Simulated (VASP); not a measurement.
# SrTiO3 (P4mm) in VASP: a series of runs

The runs below take SrTiO3 through single point, with PBE.

Everything below comes from runs of VASP 6.6.1. Logs are shortened: lines on timing, memory, paths and dates and some standing lists are left out, and cuts for length are marked.

## Step 1: The cell of the first run

Symmetry: P4mm, No. 99, tetragonal system. The conventional cell has a = 3.936 Å, b = 3.936 Å, c = 3.936 Å, α = 90.00°, β = 90.00°, γ = 90.00°. Sr (site symmetry 4mm) has 12 O at 2.61 to 2.97 Å and 8 Ti at 3.32 to 3.50 Å within 3.6 Å. Ti (site symmetry 4mm) has 6 O at 1.88 to 2.05 Å within 2.5 Å. O (site symmetry 4mm) has 2 Ti at 1.88 to 2.05 Å within 2.5 Å. O (site symmetry 2mm) has 2 Ti at 1.97 Å and 2 Sr at 2.61 Å and 8 O at 2.77 to 2.79 Å within 2.8 Å.

## Step 2: Single point, PBE (atoms displaced along several vibrational modes)

Contents of INCAR:

```
SYSTEM = SrTiO3
PREC = Accurate
ENCUT = 520
EDIFF = 1E-7
ISMEAR = 0
SIGMA = 0.05
LREAL = .False.
LASPH = .True.
NELM = 80
ALGO = Normal
ISIF = 2
LWAVE = .False.
LCHARG = .False.
GGA = PE
NBANDS = 28
```

Contents of KPOINTS:

```
regular mesh
0
Gamma
  8 8 8
  0 0 0
```

Contents of POSCAR:

```
SrTiO3
1.0
    3.9364094381      0.0000000000      0.0000000000
    0.0000000000      3.9364094381      0.0000000000
    0.0000000000      0.0000000000      3.9364094381
Sr Ti O
1 1 3
Direct
    0.0273987130      0.0000000000      0.0000000000
    0.4868693660      0.5000000000      0.5000000000
   -0.0345519897      0.5000000000      0.5000000000
    0.4618928090      0.0000000000      0.5000000000
    0.4618928090      0.5000000000      0.0000000000
```

Potentials or basis: VASP PAW PBE potentials, release 64 (Sr_sv, Ti_sv, O).

Run with:

```console
cat potpaw_PBE.64/Sr_sv/POTCAR potpaw_PBE.64/Ti_sv/POTCAR potpaw_PBE.64/O/POTCAR > POTCAR
mpirun -np 1 vasp_std > vasp.out
```

OUTCAR:

```text
SYSTEM = SrTiO3
   PREC = Accurate
   ENCUT = 520
   EDIFF = 1E-7
   ISMEAR = 0
   LREAL = .False.
   LASPH = .True.
   NELM = 80
   ISIF = 2
   GGA = PE

 ion  position               nearest neighbor table
   1  0.027  0.000  0.000-   4 2.61   5 2.61   4 2.61   5 2.61   3 2.79   3 2.79   3 2.79   3 2.79
                             4 2.97   5 2.97   4 2.97   5 2.97   2 3.32   2 3.32   2 3.32   2 3.32
   2  0.487  0.500  0.500-   3 1.88   4 1.97   5 1.97   5 1.97   4 1.97   3 2.05   1 3.32   1 3.32
                             1 3.32   1 3.32   1 3.50   1 3.50   1 3.50   1 3.50
   3  0.965  0.500  0.500-   2 1.88   2 2.05   1 2.79   1 2.79   1 2.79   1 2.79
   4  0.462  0.000  0.500-   2 1.97   2 1.97   1 2.61   1 2.61   1 2.97   1 2.97
   5  0.462  0.500  0.000-   2 1.97   2 1.97   1 2.61   1 2.61   1 2.97   1 2.97

  LATTYP: Found a simple cubic cell.
 ALAT       =     3.9364094381

  Lattice vectors:

 A1 = (   3.9364094381,   0.0000000000,   0.0000000000)
 A2 = (   0.0000000000,   3.9364094381,   0.0000000000)
 A3 = (   0.0000000000,   0.0000000000,   3.9364094381)

Analysis of symmetry for initial positions (statically):
=====================================================================
 Subroutine PRICEL returns:
 Original cell was already a primitive cell.

 Routine SETGRP: Setting up the symmetry group for a
 simple cubic supercell.

 Subroutine GETGRP returns: Found  8 space group operations
 (whereof  8 operations were pure point group operations)
 out of a pool of 48 trial point group operations.

The static configuration has the point symmetry C_4v.

Analysis of symmetry for dynamics (positions and initial velocities):
=====================================================================
 Subroutine PRICEL returns:
 Original cell was already a primitive cell.

 Routine SETGRP: Setting up the symmetry group for a
 simple cubic supercell.

 Subroutine GETGRP returns: Found  8 space group operations
 (whereof  8 operations were pure point group operations)
 out of a pool of 48 trial point group operations.

The dynamic configuration has the point symmetry C_4v.

 Subroutine INISYM returns: Found  8 space group operations
 (whereof  8 operations are pure point group operations),
 and found     1 'primitive' translations

----------------------------------------------------------------------------------------

                                     Primitive cell

  volume of cell :      60.9959

  direct lattice vectors                    reciprocal lattice vectors
     3.936409438  0.000000000  0.000000000     0.254038615  0.000000000  0.000000000
     0.000000000  3.936409438  0.000000000     0.000000000  0.254038615  0.000000000
     0.000000000  0.000000000  3.936409438     0.000000000  0.000000000  0.254038615

  length of vectors
     3.936409438  3.936409438  3.936409438     0.254038615  0.254038615  0.254038615

  position of ions in fractional coordinates (direct lattice)
     0.027398713  0.000000000  0.000000000
     0.486869366  0.500000000  0.500000000
     0.965448010  0.500000000  0.500000000
     0.461892809  0.000000000  0.500000000
     0.461892809  0.500000000  0.000000000

  ion indices of the primitive-cell ions
   primitive index   ion index
                 1           1
                 2           2
                 3           3
                 4           4
                 5           5

----------------------------------------------------------------------------------------

 KPOINTS: regular mesh

Automatic generation of k-mesh.
 Grid dimensions read from file:
 generate k-points for:    8    8    8

 Generating k-lattice:

  Cartesian coordinates                     Fractional coordinates (reciprocal lattice)
     0.031754827  0.000000000  0.000000000     0.125000000  0.000000000  0.000000000
     0.000000000  0.031754827  0.000000000     0.000000000  0.125000000  0.000000000
     0.000000000  0.000000000  0.031754827     0.000000000  0.000000000  0.125000000

  Length of vectors
     0.031754827  0.031754827  0.031754827

  Shift w.r.t. Gamma in fractional coordinates (k-lattice)
     0.000000000  0.000000000  0.000000000

 Subroutine IBZKPT returns following result:
 ===========================================

 Found     75 irreducible k-points:

 Following reciprocal coordinates:
            Coordinates               Weight
  0.000000  0.000000  0.000000      1.000000
  0.125000  0.000000  0.000000      2.000000
  0.000000  0.125000  0.000000      4.000000
  0.250000  0.000000  0.000000      2.000000
  0.000000  0.250000  0.000000      4.000000
  0.375000  0.000000  0.000000      2.000000
[... 16 lines left out ...]
  0.375000  0.250000  0.000000      8.000000
  0.000000  0.375000  0.250000      8.000000
 [... further k-points ...]
   k-points           NKPTS =     75   k-points in BZ     NKDIM =     75   number of bands    NBANDS=     28
   number of dos      NEDOS =    301   number of ions     NIONS =      5
   total plane-waves  NPLWV =  27000
   dimension x,y,z NGX =    30 NGY =   30 NGZ =   30
   dimension x,y,z NGXF=    60 NGYF=   60 NGZF=   60
   ions per type =               1   1   3
   NGX,Y,Z   is equivalent  to a cutoff of  12.67, 12.67, 12.67 a.u.
   NGXF,Y,Z  is equivalent  to a cutoff of  25.34, 25.34, 25.34 a.u.
 SYSTEM =  SrTiO3
   PREC   = accura    normal or accurate (medium, high low for compatibility)
   ISTART =      0    job   : 0-new  1-cont  2-samecut
   ICHARG =      2    charge: 1-file 2-atom 10-const
   ISPIN  =      1    spin polarized calculation?
   LNONCOLLINEAR =      F non collinear calculations
   LSORBIT =      F    spin-orbit coupling
   LASPH  =      T    aspherical Exc in radial PAW
   ENCUT  =  520.0 eV  38.22 Ry    6.18 a.u.   7.32  7.32  7.32*2*pi/ulx,y,z
   NELM   =     80;   NELMIN=  2; NELMDL= -5     # of ELM steps
   EDIFF  = 0.1E-06   stopping-criterion for ELM
   LREAL  =      F    real-space projection
   EDIFFG = 0.1E-05   stopping-criterion for IOM
   NSW    =      0    number of steps for IOM
   IBRION =     -1    ionic relax: 0-MD 1-quasi-New 2-CG
   NFREE  =      0    steps in history (QN), initial steepest desc. (CG)
   ISIF   =      2    stress and relaxation
   ISYM   =      2    0-nonsym 1-usesym 2-fastsym
   POTIM  = 0.5000    time-step for ionic-motion
   TEBEG  =    0.0;   TEEND  =   0.0 temperature during run
   PSTRESS=    0.0 pullay stress
   NELECT =      40.0000    total number of electrons
   NUPDOWN=      -1.0000    fix difference up-down
   EMIN   =  10.00;   EMAX   =-10.00  energy-range for DOS
   EFERMI =   0.00;   METHOD = LEGACY
   ISMEAR =     0;   SIGMA  =   0.05  broadening in eV -4-tet -1-fermi 0-gaus
   EFERMI_NEDOS =   21; number of points for ismear=-14 and -15
   IALGO  =     38    algorithm
   IMIX   =      4    mixing-type and parameters
     AMIX     =   0.40;   BMIX     =  1.00
     AMIX_MAG =   1.60;   BMIX_MAG =  1.00
  volume/ion in A,a.u.               =      12.20        82.32
  Fermi-wavevector in a.u.,A,eV,Ry     =   1.422311  2.687778 27.524158  2.022969
  Thomas-Fermi vector in A             =   2.543028
   LORBIT       =      0    0 simple, 1 ext, 2 COOP (PROOUT), +10 PAW based schemes
   GGA     = PE    functional components
   LHFCALC =     F    Hartree Fock is set to
   AEXX    =    0.0000 exact exchange contribution
   IVDW    =     0    specifies the selected vdW correction
   LEPSILON=     F    determine dielectric tensor
   LRPA    =     F    only Hartree local field effects (RPA)
 non-spin polarized calculation
 Gauss-broadening in eV      SIGMA  =   0.05
  energy-cutoff  :      520.00
  volume of cell :       61.00
 maximum number of plane-waves:      1671
 NGX is ok and might be reduce to    30

 number of electron      39.9999993 magnetization

 Free energy of the ion-electron system (eV)
  ---------------------------------------------------
  ext. energy  EPLUGINS =         0.00000000
  ---------------------------------------------------
  free energy    TOTEN  =       -40.05100983 eV

  energy without entropy =      -40.05100983  energy(sigma->0) =      -40.05100983

 E-fermi :   4.2868     XC(G=0): -11.1266

 val. band max:        3.9037514458   @ k =   0.5000   0.5000   0.5000
 cond. band min:       5.7659950506   @ k =   0.0000   0.0000   0.0000
 fundamental gap:      1.8622436048
 Fermi energy:         4.2867586941

 k-point     1 :       0.0000    0.0000    0.0000
  band No.  band energies     occupation
      1     -52.5814      2.00000
      2     -28.8398      2.00000
      3     -28.8162      2.00000
      4     -28.8162      2.00000
      5     -28.7986      2.00000
      6     -13.4371      2.00000
[... 20 lines left out ...]
     27       9.5914      0.00000
     28       9.9325      0.00000

 k-point     2 :       0.1250    0.0000    0.0000
  band No.  band energies     occupation
      1     -52.5812      2.00000
      2     -28.8685      2.00000
      3     -28.8159      2.00000
      4     -28.8159      2.00000
      5     -28.7762      2.00000
      6     -13.4452      2.00000
[... 20 lines left out ...]
     27       9.8537      0.00000
     28      10.2971      0.00000

 k-point     3 :       0.0000    0.1250    0.0000
  band No.  band energies     occupation
      1     -52.5812      2.00000
      2     -28.8639      2.00000
      3     -28.8253      2.00000
      4     -28.8159      2.00000
      5     -28.7712      2.00000
      6     -13.4397      2.00000
[... 20 lines left out ...]
     27       9.8349      0.00000
     28      10.2917      0.00000

 k-point     4 :       0.2500    0.0000    0.0000
  band No.  band energies     occupation
      1     -52.5807      2.00000
      2     -28.9106      2.00000
      3     -28.8150      2.00000
      4     -28.8150      2.00000
      5     -28.7491      2.00000
      6     -13.5036      2.00000
[... 578 lines left out ...]
     27      11.2546      0.00000
     28      11.6924      0.00000

 k-point    23 :       0.3750    0.2500    0.0000
  band No.  band energies     occupation
      1     -52.5796      2.00000
      2     -28.9208      2.00000
      3     -28.8519      2.00000
      4     -28.8128      2.00000
      5     -28.7378      2.00000
      6     -13.3441      2.00000
[... 20 lines left out ...]
     27      11.8314      0.00000
     28      12.4415      0.00000

 k-point    24 :       0.0000    0.3750    0.2500
  band No.  band energies     occupation
      1     -52.5796      2.00000
      2     -28.9132      2.00000
      3     -28.8491      2.00000
      4     -28.8227      2.00000
      5     -28.7374      2.00000
      6     -13.3203      2.00000
[... 20 lines left out ...]
     27      11.9164      0.00000
     28      12.1251      0.00000

 [... further k-points ...]

------------------------ aborting loop because EDIFF is reached ----------------------------------------

  FORCE on cell =-STRESS in cart. coord.  units (eV):
  Direction    XX          YY          ZZ          XY          YZ          ZX
  --------------------------------------------------------------------------------------
  -------------------------------------------------------------------------------------
  Total        1.2255367      0.6351927      0.6351927      0.0000000      0.0000000      0.0000000
  in kB       32.1911212     16.6845795     16.6845795      0.0000000      0.0000000      0.0000000
  external PRESSURE =      21.8534267 kB  Pullay stress =       0.0000000 kB

 VOLUME and BASIS-vectors are now :
 -----------------------------------------------------------------------------
  energy-cutoff  :      520.00
  volume of cell :       61.00
      direct lattice vectors                 reciprocal lattice vectors
     3.936409438  0.000000000  0.000000000     0.254038615  0.000000000  0.000000000
     0.000000000  3.936409438  0.000000000     0.000000000  0.254038615  0.000000000
     0.000000000  0.000000000  3.936409438     0.000000000  0.000000000  0.254038615

 POSITION                                       TOTAL-FORCE (eV/Angst)
 -----------------------------------------------------------------------------------
      0.10785      0.00000      0.00000        -0.661473     -0.000000      0.000000
      1.91652      1.96820      1.96820         0.508577      0.000000     -0.000000
      3.80040      1.96820      1.96820         0.035018     -0.000000      0.000000
      1.81820      0.00000      1.96820         0.058939     -0.000000     -0.000000
      1.81820      1.96820      0.00000         0.058939      0.000000      0.000000
 -----------------------------------------------------------------------------------
    total drift:                               -0.000083      0.000000     -0.000001

  FREE ENERGIE OF THE ION-ELECTRON SYSTEM (eV)
  ---------------------------------------------------
  free  energy   TOTEN  =       -40.0510098302 eV

  energy  without entropy=      -40.0510098302  energy(sigma->0) =      -40.05100983
```

Run time: 3 min. Hardware: 1 thread of Intel Xeon Platinum 8488C (Sapphire Rapids), shared host; peak memory 0.26 GiB.

Results:

- Free energy: -40.0510 eV
- Pressure: 2.2 GPa
- Largest force: 0.661 eV/Å
- Band gap on the k mesh: 1.86 eV (least direct gap 2.28 eV)

Forces on the atoms (eV/Å):
```
Sr  -0.661  0.000  0.000
Ti   0.509  0.000  0.000
O    0.035  0.000  0.000
O    0.059  0.000  0.000
O    0.059  0.000  0.000
```

Levels at points of the mesh, in eV from the valence-band top:
| k point | band 18 | band 19 | band 20 | band 21 | band 22 | band 23 |
| --- | --- | --- | --- | --- | --- | --- |
| (0.00, 0.00, 0.00) | -0.44 | -0.44 | -0.42 | 1.86 | 2.09 | 2.09 |
| (0.50, 0.00, 0.00) | -1.92 | -0.71 | -0.71 | 2.02 | 3.79 | 3.79 |
| (0.00, 0.50, 0.00) | -1.81 | -0.82 | -0.75 | 2.18 | 3.67 | 3.71 |
| (0.50, 0.50, 0.00) | -1.52 | -1.49 | -0.04 | 3.69 | 3.80 | 4.17 |
| (0.00, 0.50, 0.50) | -1.48 | -1.48 | -0.14 | 3.72 | 3.72 | 4.17 |
| (0.50, 0.50, 0.50) | -0.05 | 0.00 | 0.00 | 4.35 | 4.37 | 4.37 |

Caveat: the cell differs from its parent crystal (atoms displaced along several vibrational modes).

(Continued in part 2 of 2.)
